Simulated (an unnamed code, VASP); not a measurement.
AlFe3B: VASP beside the unnamed code

```xyz
5
Lattice="3.5752 0.0000 0.0000 0.0000 3.5752 0.0000 0.0000 0.0000 4.7928" Properties=species:S:1:pos:R:3 pbc="T T T"
Al    1.7876    1.7876    2.1207
Fe    1.7876    1.7876    4.6528
Fe    1.7876    0.0000    0.8918
Fe    0.0000    1.7876    0.8918
B     0.0000    0.0000    0.2315
```

Alike in both runs: task single point; functional PBE; k mesh 6 × 6 × 4; occupations gaussian, width 0.1 eV; collinear spin.

|  | VASP | unnamed code |
| --- | --- | --- |
| version | VASP 6.6.1 | unnamed code |
| potentials or method | VASP PAW PBE potentials, release 64 (Al, Fe, B) | scalar-relativistic, plane waves, PAW |
| plane-wave cutoff (eV) | 520 | 420 |
| valence electrons in the cell | 30 | 54 |

|  | VASP | unnamed code | unnamed code less VASP |
| --- | --- | --- | --- |
| gap on the k mesh at the Fermi level (eV) | none | none | - |
| rms of the force components (eV/Å) | 2.847 | 2.859 | +0.0124 |
| net moment per atom (μB) | 0.77 | 0.77 | -0.005 |
| size of the moment on the site where the two differ most (μB) | 2.12 | 2.01 | -0.115 |

Site moments also hang on the region over which each program counts them. Atom by atom the forces differ by 0.026 eV/Å (rms over components). A gap of «none» marks a metal or a gap that the smearing closes. VASP's potentials hold 30 valence electrons a cell and the unnamed code's 54, so a difference there can come from the potentials and not from the codes.

How long it took:

|  | VASP | unnamed code |
| --- | --- | --- |
| wall time | not given | 49 s |
| run on | 1 core | 1 thread |
| processor | Intel Xeon 6975P-C (Granite Rapids) | AMD EPYC (Zen 3) |
| launch command | `mpirun -np 1 vasp_std > vasp.out` | `dft run input.yaml --threads 1 --pin off --max-ram 2560MiB --backend cpu --events-out ev --progress --plain --runs-dir out` |

Each run was timed once on a host shared with other jobs, which can slow it. A time includes anything else that the run computed. The unnamed code was a development build.
